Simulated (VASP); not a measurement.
A run of VASP 6.6.1 is set up as follows.

INCAR

```
PREC = Accurate
ENCUT = 520
EDIFF = 1E-6
ISMEAR = 0
SIGMA = 0.01
LREAL = Auto
LASPH = True
NELM = 200
ALGO = Normal
ISIF = 2
LWAVE = False
LCHARG = False
ISPIN = 2
MAGMOM = 0 0.02 0 0 0 0 0 0 0 0 0 0 0 0.02 0 0 0.01 0 0 0.02 0.26 0 0 0 0 0 0.01 0 0.02 0.01 0 0.01 0.09
LORBIT = 11
NUPDOWN = 1.0
GGA = PE
NBANDS = 172
NELECT = 291.0
GGA_COMPAT = False
```

File KPOINTS:

```
Automatic mesh
0
Gamma
  1 1 1
  0.25 0.25 0.25
```

Contents of POSCAR:

```
Ga16N17
1.0
    6.4372426901      0.0000000029      0.0000000000
   -3.2186213475      5.5748156985      0.0000000000
    0.0000000000      0.0000000000     10.4870679900
Ga N
16 17
Direct
    0.3319410164      0.1665995358      0.2465082822
    0.1457823074      0.2891168168      0.5155771947
    0.3400215139      0.1648439095      0.7547886204
    0.1604870560      0.3269765200      0.9957407708
    0.3271166211      0.6697457393      0.1994272980
    0.1422275569      0.8546463200      0.5118206616
    0.3347657881      0.6617145681      0.7539799093
    0.1594261276      0.8384311373      0.9925570323
    0.8312442663      0.1652433259      0.2483308894
    0.6673292393      0.3294817873      0.5038389472
    0.8310040655      0.1660819985      0.7570153227
    0.6638233878      0.3333800035      1.0031889078
    0.8300735814      0.6644137276      0.2464609037
    0.7100680275      0.8516771735      0.5157809820
    0.8320952764      0.6566700006      0.7547607537
    0.6702569860      0.8368226378      0.9956806838
    0.3362206702      0.1655565009      0.4384301194
    0.1614787774      0.3286513254      0.1867392559
    0.3348550126      0.1699504057      0.9388416406
    0.1644743737      0.3257000799      0.6962978003
    0.2968537816      0.7115504435      0.3948605152
    0.1570068212      0.8396025884      0.1803814825
    0.3304408372      0.6669855209      0.9421510725
    0.1677605454      0.8289143448      0.6911065946
    0.8339377801      0.1635163467      0.4399982428
    0.6646461913      0.3319503681      0.1914806690
    0.8292054654      0.1682246710      0.9411803689
    0.6673964787      0.3294495121      0.6892234648
    0.8319460866      0.6603243363      0.4382489206
    0.6684148898      0.8351179494      0.1866623229
    0.8279521382      0.6628881639      0.9389667730
    0.6710562483      0.8324964244      0.6964006647
    0.3760790375      0.6229810935      0.4665755192
```

Potentials or basis: VASP PAW PBE potentials, release 64 (Ga_d, N).

Run with:

```console
$ cat potpaw_PBE.64/Ga_d/POTCAR potpaw_PBE.64/N/POTCAR > POTCAR
$ mpirun -np 1 vasp_std > vasp.out
```

Question: Predict the largest force.

Answer: 0.618 eV/Å.

Forces on the atoms (eV/Å):
```
Ga  -0.035  0.021 -0.053
Ga   0.066  0.037  0.069
Ga  -0.044  0.041  0.013
Ga   0.064 -0.023  0.000
Ga  -0.057  0.038  0.067
Ga   0.114 -0.046 -0.012
Ga  -0.029  0.037  0.001
Ga   0.021 -0.030  0.032
Ga  -0.048  0.032 -0.045
Ga   0.065 -0.050  0.014
Ga  -0.065  0.031  0.014
Ga   0.047 -0.002 -0.006
Ga  -0.031  0.039 -0.064
Ga  -0.012 -0.059  0.102
Ga  -0.079  0.035  0.052
Ga   0.073 -0.048 -0.005
N    0.025  0.000 -0.037
N    0.048  0.014  0.018
N    0.000 -0.039  0.010
N    0.025  0.004 -0.055
N   -0.387  0.187 -0.444
N   -0.081  0.055 -0.011
N   -0.009 -0.002 -0.027
N    0.009  0.007 -0.018
N   -0.080  0.041 -0.032
N    0.005 -0.015  0.049
N   -0.001 -0.004 -0.013
N    0.001 -0.005 -0.010
N    0.043 -0.016 -0.034
N   -0.005 -0.039  0.006
N    0.014 -0.013 -0.013
N    0.033 -0.029 -0.059
N    0.309 -0.198  0.490
```

Caveat: the k points lie up to 0.56 Å⁻¹ apart; the cell carries a net charge on a neutralising background, which shifts energy and pressure; the standard files for N, O and F lose accuracy on very short bonds; the total moment is fixed, so each spin has its own Fermi level and the state may be an excited one.

The PBE single point behind this (33 atoms in its input) needed 43 min on one MPI rank of virtual AMD Turin. The host was shared with other jobs.
